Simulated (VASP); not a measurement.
# SnO (P4/nmm) in VASP: a series of runs, part 3 of 3

VASP 6.6.1. Earlier steps stand in the parts before.

## (4) Relaxation of cell and atoms, PBEsol, target pressure 5 GPa, at which the enthalpy is minimised

This run uses another cell than the first one, of 17.77 Å³/atom.

Contents of INCAR:

```
SYSTEM = SnO
PREC = Accurate
ENCUT = 600
EDIFF = 1E-6
ISMEAR = -1
SIGMA = 0.05
LREAL = .False.
LASPH = .True.
NELM = 60
ALGO = Normal
ISIF = 3
LWAVE = .False.
LCHARG = .False.
GGA = PS
IBRION = 2
NSW = 80
EDIFFG = -0.02
PSTRESS = 50.0
```

Contents of KPOINTS:

```
Automatic mesh
0
Gamma
  7 7 6
  0 0 0
```

Contents of POSCAR:

```
SnO
1.0
    3.8136952200      0.0000000000      0.0000000000
    0.0000000000      3.8136952200      0.0000000000
    0.0000000000      0.0000000000      4.8869133000
Sn O
2 2
Direct
    0.5000000000      0.0000000000      0.7646261400
    0.0000000000      0.5000000000      0.2353738600
    0.0000000000      0.0000000000      0.0000000000
    0.5000000000      0.5000000000      0.0000000000
```

Potentials or basis: VASP PAW PBE potentials, release 64 (Sn_d, O).

Started as:

```console
$ cat potpaw_PBE.64/Sn_d/POTCAR potpaw_PBE.64/O/POTCAR > POTCAR
$ mpirun -np 1 vasp_std > vasp.out
```

OUTCAR:

```text
SYSTEM = SnO
   PREC = Accurate
   ENCUT = 600
   EDIFF = 1E-6
   ISMEAR = -1
   LREAL = .False.
   LASPH = .True.
   NELM = 60
   ISIF = 3
   GGA = PS
   IBRION = 2
   NSW = 80
   EDIFFG = -0.02
   PSTRESS = 50.0

 ion  position               nearest neighbor table
   1  0.500  0.000  0.765-   3 2.23   4 2.23   4 2.23   3 2.23   2 3.54   2 3.54   2 3.54   2 3.54
                             2 3.74   2 3.74   2 3.74   2 3.74
   2  0.000  0.500  0.235-   3 2.23   4 2.23   3 2.23   4 2.23   1 3.54   1 3.54   1 3.54   1 3.54
                             1 3.74   1 3.74   1 3.74   1 3.74
   3  0.000  0.000  0.000-   1 2.23   2 2.23   2 2.23   1 2.23
   4  0.500  0.500  0.000-   1 2.23   2 2.23   1 2.23   2 2.23

  LATTYP: Found a simple tetragonal cell.
 ALAT       =     3.8136952200
 C/A-ratio  =     1.2814116016

  Lattice vectors:

 A1 = (   3.8136952200,   0.0000000000,   0.0000000000)
 A2 = (   0.0000000000,   3.8136952200,   0.0000000000)
 A3 = (   0.0000000000,   0.0000000000,   4.8869133000)

Analysis of symmetry for initial positions (statically):
=====================================================================
 Subroutine PRICEL returns:
 Original cell was already a primitive cell.

 Routine SETGRP: Setting up the symmetry group for a
 simple tetragonal supercell.

 Subroutine GETGRP returns: Found 16 space group operations
 (whereof  8 operations were pure point group operations)
 out of a pool of 16 trial point group operations.

The static configuration has the point symmetry D_2d.
 The point group associated with its full space group is D_4h.

Analysis of symmetry for dynamics (positions and initial velocities):
=====================================================================
 Subroutine PRICEL returns:
 Original cell was already a primitive cell.

 Routine SETGRP: Setting up the symmetry group for a
 simple tetragonal supercell.

 Subroutine GETGRP returns: Found 16 space group operations
 (whereof  8 operations were pure point group operations)
 out of a pool of 16 trial point group operations.

The dynamic configuration has the point symmetry D_2d.
 The point group associated with its full space group is D_4h.

 Subroutine INISYM returns: Found 16 space group operations
 (whereof  8 operations are pure point group operations),
 and found     1 'primitive' translations

----------------------------------------------------------------------------------------

                                     Primitive cell

  volume of cell :      71.0766

  direct lattice vectors                    reciprocal lattice vectors
     3.813695220  0.000000000  0.000000000     0.262212878  0.000000000  0.000000000
     0.000000000  3.813695220  0.000000000     0.000000000  0.262212878  0.000000000
     0.000000000  0.000000000  4.886913300     0.000000000  0.000000000  0.204628144

  length of vectors
     3.813695220  3.813695220  4.886913300     0.262212878  0.262212878  0.204628144

  position of ions in fractional coordinates (direct lattice)
     0.500000000  0.000000000  0.764626140
     0.000000000  0.500000000  0.235373860
     0.000000000  0.000000000  0.000000000
     0.500000000  0.500000000  0.000000000

  ion indices of the primitive-cell ions
[... 64 lines left out ...]
   ions per type =               2   2
   NGX,Y,Z   is equivalent  to a cutoff of  13.08, 13.08, 13.61 a.u.
   NGXF,Y,Z  is equivalent  to a cutoff of  26.16, 26.16, 27.21 a.u.
 SYSTEM =  SnO
   PREC   = accura    normal or accurate (medium, high low for compatibility)
   ISTART =      0    job   : 0-new  1-cont  2-samecut
   ICHARG =      2    charge: 1-file 2-atom 10-const
   ISPIN  =      1    spin polarized calculation?
   LNONCOLLINEAR =      F non collinear calculations
   LSORBIT =      F    spin-orbit coupling
   LASPH  =      T    aspherical Exc in radial PAW
   ENCUT  =  600.0 eV  44.10 Ry    6.64 a.u.   7.62  7.62  9.76*2*pi/ulx,y,z
   NELM   =     60;   NELMIN=  2; NELMDL= -5     # of ELM steps
   EDIFF  = 0.1E-05   stopping-criterion for ELM
   LREAL  =      F    real-space projection
   EDIFFG = -.2E-01   stopping-criterion for IOM
   NSW    =     80    number of steps for IOM
   IBRION =      2    ionic relax: 0-MD 1-quasi-New 2-CG
   NFREE  =      1    steps in history (QN), initial steepest desc. (CG)
   ISIF   =      3    stress and relaxation
   ISYM   =      2    0-nonsym 1-usesym 2-fastsym
   POTIM  = 0.5000    time-step for ionic-motion
   TEBEG  =    0.0;   TEEND  =   0.0 temperature during run
   PSTRESS=   50.0 pullay stress
   NELECT =      40.0000    total number of electrons
   NUPDOWN=      -1.0000    fix difference up-down
   EMIN   =  10.00;   EMAX   =-10.00  energy-range for DOS
   EFERMI =   0.00;   METHOD = LEGACY
   ISMEAR =    -1;   SIGMA  =   0.05  broadening in eV -4-tet -1-fermi 0-gaus
   EFERMI_NEDOS =   21; number of points for ismear=-14 and -15
   IALGO  =     38    algorithm
   IMIX   =      4    mixing-type and parameters
     AMIX     =   0.40;   BMIX     =  1.00
     AMIX_MAG =   1.60;   BMIX_MAG =  1.00
  volume/ion in A,a.u.               =      17.77       119.91
  Fermi-wavevector in a.u.,A,eV,Ry     =   1.351614  2.554180 24.855939  1.826860
  Thomas-Fermi vector in A             =   2.479021
   LORBIT       =      0    0 simple, 1 ext, 2 COOP (PROOUT), +10 PAW based schemes
   GGA     = PS    functional components
   LHFCALC =     F    Hartree Fock is set to
   AEXX    =    0.0000 exact exchange contribution
   IVDW    =     0    specifies the selected vdW correction
   LEPSILON=     F    determine dielectric tensor
   LRPA    =     F    only Hartree local field effects (RPA)
 conjugate gradient relaxation of ions
 non-spin polarized calculation
  energy-cutoff  :      600.00
  volume of cell :       71.08
 maximum number of plane-waves:      2399
   NGX = 15   NGY = 15   NGZ = 19

--------------------------------------- Ionic step        1  -------------------------------------------

 number of electron      40.0000019 magnetization

 Free energy of the ion-electron system (eV)
  ---------------------------------------------------
  ext. energy  EPLUGINS =         0.00000000
  ---------------------------------------------------
  free energy    TOTEN  =       -24.21189462 eV

  energy without entropy =      -24.21152213  energy(sigma->0) =      -24.21170837

------------------------ aborting loop because EDIFF is reached ----------------------------------------

  FORCE on cell =-STRESS in cart. coord.  units (eV):
  Direction    XX          YY          ZZ          XY          YZ          ZX
  --------------------------------------------------------------------------------------
  -------------------------------------------------------------------------------------
  Total       -0.1378610     -0.1378610     -0.1981948      0.0000000      0.0000000      0.0000000
  in kB       -3.1076022     -3.1076022     -4.4676210      0.0000000      0.0000000      0.0000000
  external PRESSURE =     -53.5609418 kB  Pullay stress =      50.0000000 kB
[... 103 lines left out ...]
  energy  without entropy=      -24.1559933220  energy(sigma->0) =      -24.15687681

  enthalpy is  TOTEN    =       -22.0644938943 eV   P V=        2.0932664076

[... ionic steps 4 to 9 ...]

--------------------------------------- Ionic step       10  -------------------------------------------

 number of electron      39.9999996 magnetization

------------------------ aborting loop because EDIFF is reached ----------------------------------------
[... 75 lines left out ...]
--------------------------------------- Ionic step       12  -------------------------------------------

 number of electron      39.9999998 magnetization

 Free energy of the ion-electron system (eV)
  ---------------------------------------------------
  ext. energy  EPLUGINS =         0.00000000
  ---------------------------------------------------
  free energy    TOTEN  =       -24.13548276 eV

  energy without entropy =      -24.13097002  energy(sigma->0) =      -24.13322639

 E-fermi :   8.5592     XC(G=0): -11.1957

 val. band max:        8.5405128139   @ k =   0.0000   0.0000   0.1667
 cond. band min:       8.5596890489   @ k =   0.1429   0.0000   0.0000
 fundamental gap:      0.0191762350
 Fermi energy:         8.5591551283

 k-point     1 :       0.0000    0.0000    0.0000
  band No.  band energies     occupation
      1     -13.6002      2.00000
      2     -13.1131      2.00000
      3     -13.1131      2.00000
      4     -13.0702      2.00000
      5     -13.0541      2.00000
      6     -13.0449      2.00000
[... 637 lines left out ...]
     23      13.0528      0.00000
     24      14.4236      0.00000

 [... further k-points ...]

------------------------ aborting loop because EDIFF is reached ----------------------------------------

  FORCE on cell =-STRESS in cart. coord.  units (eV):
  Direction    XX          YY          ZZ          XY          YZ          ZX
  --------------------------------------------------------------------------------------
  -------------------------------------------------------------------------------------
  Total        1.9554874      1.9554874      1.9550876      0.0000000      0.0000000      0.0000000
  in kB       50.5346370     50.5346370     50.5243059      0.0000000      0.0000000      0.0000000
  external PRESSURE =       0.5311933 kB  Pullay stress =      50.0000000 kB
[... 23 lines left out ...]
  energy  without entropy=      -24.1309700199  energy(sigma->0) =      -24.13322639

  enthalpy is  TOTEN    =       -22.2006837057 eV   P V=        1.9347990501

 reached required accuracy - stopping structural energy minimisation
```

CONTCAR:

```text
SnO
   1.00000000000000
     3.7420962404525815    0.0000000000000000    0.0000000000000000
     0.0000000000000000    3.7420962404525815    0.0000000000000000
     0.0000000000000000    0.0000000000000000    4.4273773433739851
  Sn              O
     2     2
Direct
     0.5000000000000000    0.0000000000000000    0.7380475306224314
     0.0000000000000000    0.5000000000000000    0.2619524693775687
     0.0000000000000000    0.0000000000000000    0.0000000000000000
     0.5000000000000000    0.5000000000000000    0.0000000000000000

  0.00000000E+00  0.00000000E+00  0.00000000E+00
  0.00000000E+00  0.00000000E+00  0.00000000E+00
  0.00000000E+00  0.00000000E+00  0.00000000E+00
  0.00000000E+00  0.00000000E+00  0.00000000E+00
```

Run time: 3.7 min. Hardware: 1 thread of Intel Xeon 6975P-C (Granite Rapids), shared host; peak memory 0.24 GiB.

Results:

```yaml
Free_energy: -24.1355 eV
Relaxed_volume: 15.50 Å³/atom
Relaxed_cell: a = 3.742 Å, b = 3.742 Å, c = 4.427 Å, α = 90.00°, β = 90.00°, γ = 90.00°
Space_group_after_relaxing_to_0.1_Å: P4/nmm (No. 129)
Energy_change_on_relaxing_the_run_minimises_the_enthalpy: +19.1 meV/atom
Ionic_steps: 12
Pressure_after_relaxing: 5.1 GPa
Largest_force_after_relaxing: 0.008 eV/Å
Band_gap_on_the_k_mesh: zero (bands 20 and 21 overlap by 0.47 eV)
```

Forces in eV/Å, atoms in the order of the input:
```
Sn   0.000  0.000  0.008
Sn   0.000  0.000 -0.008
O    0.000  0.000  0.000
O    0.000  0.000  0.000
```

The path:
```
step  energy change (eV)  largest force (eV/Å)  pressure (GPa)  volume (Å³)
   1              0.0000                0.1573           -0.36        71.08
   2              0.1334                1.3937            8.81        65.14
   3              0.0541                0.9402            5.41        67.08
   4              0.0468                0.5233            5.27        65.11
   5              0.0919                0.0558            5.38        62.58
   6              0.0727                0.1057            4.76        62.38
   7              0.0717                0.1563            4.40        62.20
   8              0.0721                0.1617            4.32        62.18
   9              0.1015                0.2366            6.71        61.34
  10              0.0799                0.0275            5.14        61.89
  11              0.0801                0.0218            5.16        61.89
  12              0.0764                0.0075            5.05        62.00
```

Final structure:
```yaml
crystal:
  lattice:
    - [3.74210, 0.00000, 0.00000]
    - [0.00000, 3.74210, 0.00000]
    - [0.00000, 0.00000, 4.42738]
  atoms:
    - { symbol: Sn, position: [0.50000, 0.00000, 0.73805] }
    - { symbol: Sn, position: [0.00000, 0.50000, 0.26195] }
    - { symbol: O, position: [0.00000, 0.00000, 0.00000] }
    - { symbol: O, position: [0.50000, 0.50000, 0.00000] }
```

Caveat: the cell is relaxed towards a set pressure, so the run minimises the enthalpy, not the energy; semilocal functionals underestimate gaps, and a narrow one can read as zero; the PAW data sets were made with another functional, which shifts forces and pressure a little; spin-orbit coupling is left out, which moves the levels of the heavy elements.

## (5) Relaxation of cell and atoms, PBEsol, target pressure 10 GPa, at which the enthalpy is minimised

This run uses another cell than the first one, of 17.77 Å³/atom.

Contents of INCAR:

```
PREC = Accurate ; ENCUT = 600
EDIFF = 1E-6 ; ISMEAR = -1
SIGMA = 0.05 ; LREAL = F
LASPH = T ; NELM = 100
ALGO = Normal ; ISIF = 3
LWAVE = F ; LCHARG = F
GGA = PS ; IBRION = 2
NSW = 80 ; EDIFFG = -0.02
PSTRESS = 100.0
```

Contents of KPOINTS:

```
Automatic mesh
0
Gamma
  7 7 6
```

POSCAR is that of step 4.

Started as:

```console
$ cat potpaw_PBE.64/Sn_d/POTCAR potpaw_PBE.64/O/POTCAR > POTCAR
$ mpirun -np 1 vasp_std > vasp.out
```

Wall time 4.5 min (1 thread of Intel Xeon 6975P-C (Granite Rapids), shared host); peak memory 0.24 GiB.

Results (log left out):

```yaml
Free_energy: -23.9687 eV
Relaxed_volume: 14.59 Å³/atom
Relaxed_cell: a = 3.686 Å, b = 3.686 Å, c = 4.295 Å, α = 90.00°, β = 90.00°, γ = 90.00°
Space_group_after_relaxing_to_0.1_Å: P4/nmm (No. 129)
Energy_change_on_relaxing_the_run_minimises_the_enthalpy: +60.8 meV/atom
Ionic_steps: 14
Pressure_after_relaxing: 10.0 GPa
Band_gap_on_the_k_mesh: zero (bands 20 and 21 overlap by 0.87 eV)
```

Forces in eV/Å, atoms in the order of the input:
```
Sn   0.000  0.000  0.003
Sn   0.000  0.000 -0.003
O    0.000  0.000  0.000
O    0.000  0.000  0.000
```

Stress tensor (GPa, compression positive):
```
 9.92  0.00  0.00
 0.00  9.92  0.00
 0.00  0.00 10.05
```

The path:
```tsv
step	energy change (eV)	largest force (eV/Å)	pressure (GPa)	volume (Å³)
1	0.0000	0.1573	-0.36	71.08
2	0.6205	3.0311	21.98	59.90
3	0.1763	1.6196	10.25	64.59
4	0.1748	0.8697	10.30	61.57
5	0.4718	0.7898	13.06	56.34
6	0.2659	0.1735	11.24	58.90
7	0.2895	0.0347	11.46	58.48
8	0.1989	0.2553	8.09	59.29
9	0.1909	0.2965	7.62	59.41
10	0.2841	0.3789	12.04	57.85
11	0.2307	0.0761	9.93	58.57
12	0.2318	0.0851	9.97	58.55
13	0.2381	0.0339	9.97	58.44
14	0.2432	0.0026	9.97	58.36
```

Final structure:
```
CELL_PARAMETERS angstrom
3.68607 0.00000 0.00000
0.00000 3.68607 0.00000
0.00000 0.00000 4.29539
ATOMIC_POSITIONS crystal
Sn 0.50000 0.00000 0.72818
Sn 0.00000 0.50000 0.27182
O 0.00000 0.00000 0.00000
O 0.50000 0.50000 0.00000
```

Levels at points of the mesh, in eV from the Fermi level:
| k point | band 16 | band 17 | band 18 | band 19 | band 20 | band 21 | band 22 | band 23 | band 24 |
| --- | --- | --- | --- | --- | --- | --- | --- | --- | --- |
| (0.00, 0.00, 0.00) | -6.94 | -3.86 | -3.39 | -3.39 | 0.17 | 3.06 | 4.04 | 4.04 | 6.15 |
| (0.00, 0.00, 0.50) | -4.02 | -3.41 | -3.41 | -2.44 | -1.78 | 1.89 | 1.92 | 1.92 | 3.25 |

Caveat: the cell is relaxed towards a set pressure, so the run minimises the enthalpy, not the energy; the volume moved by over 15 % at a fixed basis, so the end points are rough; the PAW data sets were made with another functional, which shifts forces and pressure a little; spin-orbit coupling is left out, which moves the levels of the heavy elements.

## (6) Single point, r2SCAN, non-collinear spin, zero start, spin-orbit coupling

This run uses another cell than the first one, of 17.77 Å³/atom.

POSCAR is that of step 5.

Contents of INCAR.step1:

```
SYSTEM = SnO
PREC = Accurate
ENCUT = 520
ISMEAR = -1
SIGMA = 0.05
LREAL = .FALSE.
LASPH = .TRUE.
NELM = 150
MAGMOM = 0 0 0 0 0 0 0 0 0 0 0 0
LSORBIT = .TRUE.
GGA_COMPAT = .FALSE.
NBANDS = 54
GGA = PE
ALGO = Normal
EDIFF = 1E-4
LWAVE = .TRUE.
LCHARG = .FALSE.
```

Contents of INCAR.step2:

```
SYSTEM = SnO
PREC = Accurate
ENCUT = 520
EDIFF = 1E-7
ISMEAR = -1
SIGMA = 0.05
LREAL = .FALSE.
LASPH = .TRUE.
NELM = 150
ALGO = Normal
ISIF = 2
LWAVE = .FALSE.
LCHARG = .TRUE.
MAGMOM = 0 0 0 0 0 0 0 0 0 0 0 0
LORBIT = 11
LSORBIT = .TRUE.
GGA_COMPAT = .FALSE.
LORBMOM = .TRUE.
METAGGA = R2SCAN
LMIXTAU = .TRUE.
LVHAR = .TRUE.
NBANDS = 54
ISTART = 1
```

Contents of KPOINTS:

```
Automatic mesh
0
G
  5 5 5
  0 0 0
```

Potentials or basis: VASP PAW PBE potentials, release 64 (Sn_d, O).

Started as:

```console
$ cat potpaw_PBE.64/Sn_d/POTCAR potpaw_PBE.64/O/POTCAR > POTCAR
$ cp INCAR.step1 INCAR
$ mpirun -np 1 vasp_ncl > vasp.out
$ cp INCAR.step2 INCAR
$ mpirun -np 1 vasp_ncl > vasp.out
```

Wall time 20 min (1 thread of Intel Xeon 8259CL, shared host); peak memory 0.4 GiB.

The run converged. Its results:

```yaml
Free_energy: -66.9746 eV
Pressure: 0.1 GPa
Largest_force: 0.013 eV/Å
Net_moment: 0.00 μB per cell
Valence_electrons_inside_the_program's_atomic_spheres: Sn 12.11; O 5.05
```

Forces on the atoms (eV/Å):
```
Sn   0.000  0.000 -0.013
Sn   0.000  0.000  0.013
O    0.000  0.000  0.000
O    0.000  0.000  0.000
```

Stress tensor (GPa, compression positive):
```
0.05 0.00 0.00
0.00 0.05 0.00
0.00 0.00 0.24
```

Moments on the atoms (μB; x, y, z):
```
Sn  0.00 0.00 0.00
Sn  0.00 0.00 0.00
O   0.00 0.00 0.00
O   0.00 0.00 0.00
```

Caveat: the PAW data sets were made with another functional, which shifts forces and pressure a little.

## (7) The runs side by side

```csv
task,level,spin,cell,k mesh,cutoff (eV),gap on the mesh (eV),pressure (GPa),largest force (eV/Å)
single point,PBEsol,off,"a = 3.805, b = 3.805, c = 4.751 Å, 4 atoms, atomic positions A",7 × 7 × 6,520,0.16,0.3,0.09
relaxation of cell and atoms,PBEsol,off,"relaxed from a = 3.814, b = 3.814, c = 4.887 Å, 4 atoms, atomic positions B",7 × 7 × 6,600,0.11,0.0,-
relaxation of cell and atoms,PBEsol,off,"relaxed to 5 GPa from a = 3.814, b = 3.814, c = 4.887 Å, 4 atoms, atomic positions B",7 × 7 × 6,600,none,5.1,0.01
relaxation of cell and atoms,PBEsol,off,"relaxed to 10 GPa from a = 3.814, b = 3.814, c = 4.887 Å, 4 atoms, atomic positions B",7 × 7 × 6,600,none,10.0,-
single point,r2SCAN,"non-collinear, zero start, SOC","a = 3.814, b = 3.814, c = 4.887 Å, 4 atoms, atomic positions B",5 × 5 × 5,520,-,0.1,0.01
```

Alike in all rows: potentials or basis VASP PAW PBE potentials, release 64 (Sn_d, O); smearing fermi-dirac 0.05 eV.

Caveats: the PAW data sets were made with another functional, which shifts forces and pressure a little; spin-orbit coupling is left out, which moves the levels of the heavy elements (at least some runs); semilocal functionals underestimate gaps, and a narrow one can read as zero (at least some runs); the cell is relaxed towards a set pressure, so the run minimises the enthalpy, not the energy (at least some runs); the volume moved by over 15 % at a fixed basis, so the end points are rough (at least some runs).

Absolute energies hang on the potentials; compare differences alone.
